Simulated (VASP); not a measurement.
Wanted: the native input for a VASP 6.6.1 run.

```
Task                   : single point
Functional             : PBE
Potentials or basis    : VASP PAW PBE potentials, release 64 (Mg, Zr_sv, N)
Cutoff                 : 600 eV
k mesh                 : 3 × 3 × 3
Occupations            : gaussian, width 0.15 eV
Spin                   : no spin polarisation
Dipole correction      : no
Further INCAR settings : ALGO = Normal; EDIFF = 1e-06; NBANDS = 26
```

The structure of Mg3ZrN3 lies in POSCAR:

```
Mg3ZrN3
1.0
    4.9768691208      0.0000000000      0.0000000000
    0.0000000000      4.9768691208      0.0000000000
    0.0000000000      0.0000000000      4.9768691208
Mg Zr N
3 1 3
Direct
    0.5000000000      0.5000000000      0.0000000000
    0.0000000000      0.5000000000      0.5000000000
    0.5000000000      0.0000000000      0.5000000000
    0.5000000000      0.5000000000      0.5000000000
    0.5000000000      0.0000000000      0.0000000000
    0.0000000000      0.5000000000      0.0000000000
    0.0000000000      0.0000000000      0.5000000000
```

The cell was generated, and may not be a known phase.

One way to write it, as run:

INCAR

```
PREC = Accurate
ENCUT = 600
EDIFF = 1E-6
ISMEAR = 0
SIGMA = 0.15
LREAL = False
LASPH = True
NELM = 120
ALGO = Normal
ISIF = 2
LWAVE = False
LCHARG = False
GGA = PE
NBANDS = 26
GGA_COMPAT = False
```

KPOINTS

```
regular mesh
0
Gamma
  3 3 3
```

Potentials or basis: VASP PAW PBE potentials, release 64 (Mg, Zr_sv, N).

The run is started by

```bash
$ cat potpaw_PBE.64/Mg/POTCAR potpaw_PBE.64/Zr_sv/POTCAR potpaw_PBE.64/N/POTCAR > POTCAR
$ mpirun -np 1 vasp_std > vasp.out
```

It gave:

- Pressure: 0.1 GPa
- Band gap on the k mesh: zero (an odd number of electrons rules out a gap without spin polarisation)

Caveat: the k points lie up to 0.42 Å⁻¹ apart, too coarse for converged energies and pressures of a metal; an odd number of electrons without spin polarisation forces a metal; a magnetic or distorted state may lie lower.

It took 52 s on 1 thread of Intel Xeon 8481C, with other jobs on the host, peak memory 0.24 GiB.
